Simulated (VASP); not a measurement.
# NaCl (P6/mmm) in VASP: relaxation of cell and atoms with PBE

Aim: the relaxation of cell and atoms of NaCl with PBE.

All numbers are computed with VASP 6.6.1; they aren't measurements. Logs are shortened: lines on timing, memory, paths and dates and some standing lists are left out, and cuts for length are marked.

**1. The cell of the first run**

Symmetry: P6/mmm, No. 191, hexagonal system. The conventional cell has a = 3.345 Å, b = 3.345 Å, c = 5.565 Å, α = 90.00°, β = 90.00°, γ = 120.00°. Na (site symmetry 6/mmm) has 2 Cl at 2.78 Å and 6 Na at 3.35 Å within 3.7 Å. Cl (site symmetry 6/mmm) has 2 Na at 2.78 Å and 6 Cl at 3.35 Å within 3.7 Å.

The cell was generated, and may not be a known phase.

**2. Relaxation of cell and atoms, PBE**

Contents of INCAR:

```
SYSTEM = NaCl
ALGO = Normal
EDIFF = 1E-7
EDIFFG = -0.04
ENCUT = 1130
GGA = PE
GGA_COMPAT = .FALSE.
IBRION = 2
ISIF = 3
ISMEAR = 0
LASPH = .TRUE.
LCHARG = .FALSE.
LREAL = .FALSE.
LWAVE = .FALSE.
NELM = 120
NELMIN = 4
NSW = 90
PREC = Accurate
SIGMA = 0.1
```

Contents of KPOINTS:

```
k-points
0
G
  6 6 4
  0 0 0
```

Contents of POSCAR:

```
NaCl
1.0
    3.3454683100      0.0000000000      0.0000000000
   -1.6727341500      2.8972605400      0.0000000000
    0.0000000000      0.0000000000      5.5653539500
Na Cl
1 1
Direct
    0.0000000000      0.0000000000      0.5000000000
    0.0000000000      0.0000000000      0.0000000000
```

Potentials or basis: VASP PAW PBE potentials, release 64 (Na_sv, Cl).

Run with:

```console
cat potpaw_PBE.64/Na_sv/POTCAR potpaw_PBE.64/Cl/POTCAR > POTCAR
mpirun -np 1 vasp_std > vasp.out
```

OUTCAR:

```text
SYSTEM = NaCl
   EDIFF = 1E-7
   EDIFFG = -0.04
   ENCUT = 1130
   GGA = PE
   IBRION = 2
   ISIF = 3
   ISMEAR = 0
   LASPH = .TRUE.
   LREAL = .FALSE.
   NELM = 120
   NELMIN = 4
   NSW = 90
   PREC = Accurate

 ion  position               nearest neighbor table
   1  0.000  0.000  0.500-
   2  0.000  0.000  0.000-

  LATTYP: Found a hexagonal cell.
 ALAT       =     3.3454683100
 C/A-ratio  =     1.6635500427

  Lattice vectors:

 A1 = (   3.3454683100,   0.0000000000,   0.0000000000)
 A2 = (  -1.6727341500,   2.8972605400,   0.0000000000)
 A3 = (   0.0000000000,   0.0000000000,   5.5653539500)

Analysis of symmetry for initial positions (statically):
=====================================================================
 Subroutine PRICEL returns:
 Original cell was already a primitive cell.

 Routine SETGRP: Setting up the symmetry group for a
 hexagonal supercell.

 Subroutine GETGRP returns: Found 24 space group operations
 (whereof 24 operations were pure point group operations)
 out of a pool of 24 trial point group operations.

The static configuration has the point symmetry D_6h.

Analysis of symmetry for dynamics (positions and initial velocities):
=====================================================================
 Subroutine PRICEL returns:
 Original cell was already a primitive cell.

 Routine SETGRP: Setting up the symmetry group for a
 hexagonal supercell.

 Subroutine GETGRP returns: Found 24 space group operations
 (whereof 24 operations were pure point group operations)
 out of a pool of 24 trial point group operations.

The dynamic configuration has the point symmetry D_6h.

 Subroutine INISYM returns: Found 24 space group operations
 (whereof 24 operations are pure point group operations),
 and found     1 'primitive' translations

----------------------------------------------------------------------------------------

                                     Primitive cell

  volume of cell :      53.9433

  direct lattice vectors                    reciprocal lattice vectors
     3.345468310  0.000000000  0.000000000     0.298911814  0.172576816  0.000000000
    -1.672734150  2.897260540  0.000000000     0.000000000  0.345153633  0.000000000
     0.000000000  0.000000000  5.565353950     0.000000000  0.000000000  0.179683091

  length of vectors
     3.345468310  3.345468304  5.565353950     0.345153632  0.345153633  0.179683091

  position of ions in fractional coordinates (direct lattice)
     0.000000000  0.000000000  0.500000000
     0.000000000  0.000000000  0.000000000

  ion indices of the primitive-cell ions
   primitive index   ion index
                 1           1
[... 103 lines left out ...]
  energy-cutoff  :     1130.00
  volume of cell :       53.94
 maximum number of plane-waves:      4678
 NGX is ok and might be reduce to    40

--------------------------------------- Ionic step        1  -------------------------------------------

 number of electron      16.0000001 magnetization

 Free energy of the ion-electron system (eV)
  ---------------------------------------------------
  ext. energy  EPLUGINS =         0.00000000
  ---------------------------------------------------
  free energy    TOTEN  =        -4.44817341 eV

  energy without entropy =       -4.44185509  energy(sigma->0) =       -4.44501425

------------------------ aborting loop because EDIFF is reached ----------------------------------------

  FORCE on cell =-STRESS in cart. coord.  units (eV):
  Direction    XX          YY          ZZ          XY          YZ          ZX
  --------------------------------------------------------------------------------------
  -------------------------------------------------------------------------------------
  Total        2.8055250      2.8055250     -5.0337239      0.0000000      0.0000000      0.0000000
  in kB       83.3273294     83.3273291   -149.5074084      0.0000001      0.0000000      0.0000000
  external PRESSURE =       5.7157500 kB  Pullay stress =       0.0000000 kB
[... 89 lines left out ...]
  FREE ENERGIE OF THE ION-ELECTRON SYSTEM (eV)
  ---------------------------------------------------
  free  energy   TOTEN  =        -5.2875519210 eV

  energy  without entropy=       -5.2875519210  energy(sigma->0) =       -5.28755192

 E-fermi :   0.6156     XC(G=0):  -7.2284

 val. band max:       -0.0125579418   @ k =   0.0000   0.0000   0.0000
 cond. band min:       1.8967666551   @ k =   0.0000   0.0000   0.0000
 fundamental gap:      1.9093245970
 Fermi energy:         0.6156048053

 k-point     1 :       0.0000    0.0000    0.0000
  band No.  band energies     occupation
      1     -51.2141      2.00000
      2     -23.1712      2.00000
      3     -23.1712      2.00000
      4     -23.0715      2.00000
      5     -13.3283      2.00000
      6      -2.0938      2.00000
      7      -0.0126      2.00000
      8      -0.0126      2.00000
      9       1.8968      0.00000
     10       9.2841      0.00000
     11      10.7617      0.00000
     12      11.9418      0.00000
[... 286 lines left out ...]
 k-point    21 :       0.3333    0.3333    0.5000
  band No.  band energies     occupation
      1     -51.2121      2.00000
      2     -23.1953      2.00000
      3     -23.1953      2.00000
      4     -23.0841      2.00000
      5     -12.7584      2.00000
      6      -2.0223      2.00000
      7      -1.5726      2.00000
      8      -1.5726      2.00000
      9       5.4035      0.00000
     10       5.4035      0.00000
     11      10.5014      0.00000
     12      10.9786      0.00000

[... ionic steps 4 to 10 ...]

--------------------------------------- Ionic step       11  -------------------------------------------

 number of electron      16.0000002 magnetization

------------------------ aborting loop because EDIFF is reached ----------------------------------------
[... 67 lines left out ...]
--------------------------------------- Ionic step       13  -------------------------------------------

 number of electron      15.9999993 magnetization

 Free energy of the ion-electron system (eV)
  ---------------------------------------------------
  ext. energy  EPLUGINS =         0.00000000
  ---------------------------------------------------
  free energy    TOTEN  =        -5.71224561 eV

  energy without entropy =       -5.71224561  energy(sigma->0) =       -5.71224561

 E-fermi :  -2.1677     XC(G=0):  -5.4644

 val. band max:       -2.7902470017   @ k =   0.0000   0.0000   0.5000
 cond. band min:       0.4529014547   @ k =   0.0000   0.0000   0.0000
 fundamental gap:      3.2431484565
 Fermi energy:        -2.1676700695

 k-point     1 :       0.0000    0.0000    0.0000
  band No.  band energies     occupation
      1     -53.1458      2.00000
      2     -25.0970      2.00000
      3     -25.0970      2.00000
      4     -24.9960      2.00000
      5     -15.0399      2.00000
      6      -3.7630      2.00000
      7      -2.7977      2.00000
      8      -2.7977      2.00000
      9       0.4529      0.00000
     10       6.2467      0.00000
     11       7.7564      0.00000
     12       7.8932      0.00000
[... 327 lines left out ...]
  FREE ENERGIE OF THE ION-ELECTRON SYSTEM (eV)
  ---------------------------------------------------
  free  energy   TOTEN  =        -5.7122456080 eV

  energy  without entropy=       -5.7122456080  energy(sigma->0) =       -5.71224561

 reached required accuracy - stopping structural energy minimisation
```

It took 8.2 min on 1 thread of Intel Xeon Platinum 8375C at 2.90GHz (Ice Lake), shared host; peak memory 0.33 GiB.

Results:

| Item | Value |
| --- | --- |
| Free energy | -5.7122 eV |
| Relaxed volume | 43.04 Å³/atom |
| Relaxed cell | a = 4.484 Å, b = 4.484 Å, c = 4.944 Å, α = 90.00°, β = 90.00°, γ = 120.00° |
| Space group after relaxing (to 0.1 Å) | P6/mmm (No. 191) |
| Energy gained by relaxing | 632.0 meV/atom |
| Ionic steps | 13 |
| Pressure after relaxing | 0.0 GPa |
| Band gap on the k mesh | 3.24 eV (least direct gap 3.25 eV) |

The path:
| step | energy change (eV) | largest force (eV/Å) | pressure (GPa) | volume (Å³) |
| --- | --- | --- | --- | --- |
| 1 | 0.0000 | 0.0000 | 0.57 | 53.94 |
| 2 | -0.8054 | 0.0000 | 3.59 | 54.03 |
| 3 | -0.8394 | 0.0000 | 5.06 | 53.87 |
| 4 | -0.8382 | 0.0000 | 5.44 | 53.83 |
| 5 | -1.0387 | 0.0000 | 2.91 | 61.83 |
| 6 | -1.2312 | 0.0000 | 0.39 | 78.86 |
| 7 | -0.5452 | 0.0000 | -6.87 | 120.86 |
| 8 | -1.2426 | 0.0000 | 0.10 | 81.43 |
| 9 | -1.2502 | 0.0000 | -0.62 | 87.45 |
| 10 | -1.2510 | 0.0000 | -0.47 | 86.23 |
| 11 | -1.2446 | 0.0000 | 0.00 | 89.03 |
| 12 | -1.2630 | 0.0000 | -0.25 | 87.55 |
| 13 | -1.2641 | 0.0000 | 0.00 | 86.09 |

Final structure:
```
CELL_PARAMETERS angstrom
4.48417 0.00000 0.00000
-2.24209 3.88341 0.00000
0.00000 0.00000 4.94355
ATOMIC_POSITIONS crystal
Na 0.00000 0.00000 0.50000
Cl 0.00000 0.00000 0.00000
```

Caveat: the volume moved by over 15 % at a fixed basis, so the end points are rough. A k mesh can miss the band edges.
